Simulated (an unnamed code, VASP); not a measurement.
# Sn in VASP and in the unnamed code

```
Sn
1.0
     2.62021   -1.84387    0.00000
     2.62021    1.84387    0.00000
     0.00000    0.00000    5.24556
Sn
2
Direct
  0.74982 0.25018 0.25000
  0.25018 0.74982 0.75000
```

Alike in both runs: task relaxation of cell and atoms; functional PBE; k mesh 14 × 14 × 8; occupations gaussian, width 0.1 eV; no spin polarisation.

|  | VASP | unnamed code |
| --- | --- | --- |
| version | VASP 6.6.1 | unnamed code |
| potentials or method | VASP PAW PBE potentials, release 64 (Sn_d) | scalar-relativistic, plane waves, PAW |
| plane-wave cutoff (eV) | 600 | 420 |
| valence electrons in the cell | 28 | 28 |

|  | VASP | unnamed code | unnamed code less VASP |
| --- | --- | --- | --- |
| gap on the k mesh at the Fermi level, each at its own relaxed structure (eV) | none | none | - |
| relaxed volume (Å³/atom) | 27.63 | 27.65 | +0.021 |
| relaxed length of the cell vector where the two differ most in proportion (Å) | 5.416 | 5.427 | +0.0106 |

A gap of «none» marks a metal or a gap that the smearing closes.
